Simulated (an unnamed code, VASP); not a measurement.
Ni: VASP beside the unnamed code

```
CELL_PARAMETERS angstrom
2.44802 0.00000 0.00000
-1.22401 2.12005 0.00000
0.00000 0.00000 4.07281
ATOMIC_POSITIONS crystal
Ni 0.33333 0.66667 0.25000
Ni 0.66667 0.33333 0.75000
```

Alike in both runs: task single point; functional PBEsol; k mesh 14 × 14 × 8; occupations gaussian, width 0.1 eV; collinear spin.

```csv
,VASP,unnamed code
version,VASP 6.6.1,unnamed code
potentials or method,"VASP PAW PBE potentials, release 64 (Ni_sv_GW), cutoff 690 eV","plane waves, PAW"
valence electrons in the cell,36,36
```

```tsv
	VASP	unnamed code	unnamed code less VASP
pressure (GPa)	-4.4	-3.3	+1.16
traceless stress, the component that is largest in VASP (GPa)	-2.18	-2.19	-0.012
net moment per atom (μB)	0.63	0.64	+0.004
size of the moment on the site where the two differ most (μB)	0.67	0.67	+0.004
```

VASP's potentials were made for PBE, not for PBEsol. Site moments also hang on the region over which each program counts them. The functional is the same, so the differences come from potentials, cutoffs and numerics.
